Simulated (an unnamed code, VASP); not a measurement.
Two plane-wave programs on BaZrO3

File POSCAR:

```
BaZrO3
1.0
    4.0371407176      0.0000000000      0.0000000000
    0.0000000000      4.0371407176      0.0000000000
    0.0000000000      0.0000000000      4.0371407176
Ba Zr O
1 1 3
Direct
    0.0000000000      0.0000000000      0.0000000000
    0.5000000000      0.5000000000      0.5000000000
    0.5000000000      0.5000000000      0.0000000000
    0.5000000000      0.0000000000      0.5000000000
    0.0000000000      0.5000000000      0.5000000000
```

File INCAR.step1:

```
SYSTEM = BaZrO3
PREC = Accurate
ENCUT = 520
EDIFF = 1E-5
ISMEAR = 0
SIGMA = 0.01
LREAL = .False.
LASPH = .True.
NELM = 80
ALGO = Normal
ISIF = 2
LWAVE = .True.
NBANDS = 28
GGA = PE
```

File INCAR.step2:

```
SYSTEM = BaZrO3
PREC = Accurate
ENCUT = 520
EDIFF = 1E-7
ISMEAR = 0
SIGMA = 0.01
LREAL = .False.
LASPH = .True.
NELM = 80
ALGO = Normal
ISIF = 2
LWAVE = .False.
LCHARG = .True.
GGA = PE
LHFCALC = .True.
HFSCREEN = 0.2079
PRECFOCK = Fast
LELF = .True.
LVHAR = .True.
NBANDS = 28
ISTART = 1
```

File KPOINTS:

```
Automatic mesh
0
Gamma
  4 4 4
  0 0 0
```

Input for the unnamed code:

```yaml
crystal:
  lattice:
    - [4.0371407176, 0.0, 0.0]
    - [0.0, 4.0371407176, 0.0]
    - [0.0, 0.0, 4.0371407176]
  atoms:
    - { symbol: Ba, position: [0.0, 0.0, 0.0] }
    - { symbol: Zr, position: [0.5, 0.5, 0.5] }
    - { symbol: O, position: [0.5, 0.5, 0.0] }
    - { symbol: O, position: [0.5, 0.0, 0.5] }
    - { symbol: O, position: [0.0, 0.5, 0.5] }
kpoints:
  mp_grid: { grid: [4, 4, 4] }
  band_path:
    path: [[0.0, 0.0, 0.0], [0.0, 0.5, 0.0], [0.5, 0.5, 0.0], [0.5, 0.5, 0.5]]
    npoints: 1
hamiltonian:
  xc: hse06
scf:
  occupations: { method: fixed }
  n_extra_bands: 5
output:
  forces: true
  stress: true
  eigenvalues: true
```

Change from the starting cell: hydrostatic strain -4.0%.

Alike in both runs: task single point; functional HSE06; k mesh 4 × 4 × 4; no spin polarisation.

|  | VASP | unnamed code |
| --- | --- | --- |
| version | VASP 6.6.1 | unnamed code |
| potentials or method | VASP PAW PBE potentials, release 64 (Ba_sv, Zr_sv, O) | plane waves, PAW |
| plane-wave cutoff (eV) | 520 | 420 |
| occupations | gaussian, width 0.01 eV | fixed |
| valence electrons in the cell | 40 | 40 |

|  | VASP | unnamed code | unnamed code less VASP |
| --- | --- | --- | --- |
| gap on the k mesh at the Fermi level (eV) | 4.93 | 4.99 | +0.061 |
| pressure (GPa) | 25.5 | 23.9 | -1.67 |

The unnamed code's warnings: stress exchange threshold loose, stress scf threshold loose.

Spin-orbit coupling is off throughout.

Cost of the runs:

|  | unnamed code | VASP |
| --- | --- | --- |
| wall time | 16 s | not given |
| run on | 2 threads | 1 core |
| processor | AMD EPYC 7R13 (Zen 3) | Intel Xeon Platinum 8259CL (Skylake/Cascade Lake) |
| GPUs | 1 NVIDIA H100 GPU | none |
| launch command | not recorded | `mpirun -np 1 vasp_std > vasp.out` |

Each run was timed once on a host shared with other jobs, which can slow it. A time includes anything else that the run computed. The unnamed code was a development build. These times show the scale of the cost.
